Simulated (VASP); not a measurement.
A run of VASP 6.6.1 is set up as follows.

The input INCAR:

```
SYSTEM = Lu3F2
ALGO = Normal
EDIFF = 1E-6
ENCUT = 520
GGA = PE
ISIF = 2
ISMEAR = 0
LASPH = .TRUE.
LCHARG = .TRUE.
LELF = .TRUE.
LREAL = .FALSE.
LVHAR = .TRUE.
LWAVE = .FALSE.
NBANDS = 100
NELM = 100
PREC = Accurate
SIGMA = 0.1
```

KPOINTS

```
k-points
0
G
  4 4 4
  0 0 0
```

Contents of POSCAR:

```
Lu3F2
1.0
    6.1205747275      0.0000000000      0.0000000000
    0.0000000000      6.1205747275      0.0000000000
    0.0000000000      0.0000000000      6.1205747275
Lu F
6 4
Direct
    0.0000000000      0.5000000000      0.5000000000
    0.0000000000      0.5000000000      0.0000000000
    0.5000000000      0.0000000000      0.5000000000
    0.0000000000      0.0000000000      0.5000000000
    0.5000000000      0.0000000000      0.0000000000
    0.5000000000      0.5000000000      0.0000000000
    0.2500000000      0.2500000000      0.2500000000
    0.2500000000      0.7500000000      0.7500000000
    0.7500000000      0.7500000000      0.2500000000
    0.7500000000      0.2500000000      0.7500000000
```

Potentials or basis: VASP PAW PBE potentials, release 64 (Lu, F).

Launch:

```bash
$ cat potpaw_PBE.64/Lu/POTCAR potpaw_PBE.64/F/POTCAR > POTCAR
$ mpirun -np 1 vasp_std > vasp.out
```

(1) What does it give for the pressure?

(2) Predict the band gap on the k mesh.

## Answers

(1) 0.2 GPa.

(2) zero (bands 89 and 90 overlap by 1.19 eV).

Caveat: spin-orbit coupling is left out, which moves the levels of the heavy elements.

Cost: the PBE single point behind this (10 atoms in its input) needed 2.7 min of wall time on one MPI rank of Intel Xeon 6975P-C (Granite Rapids). The host was shared, so the time is rough.
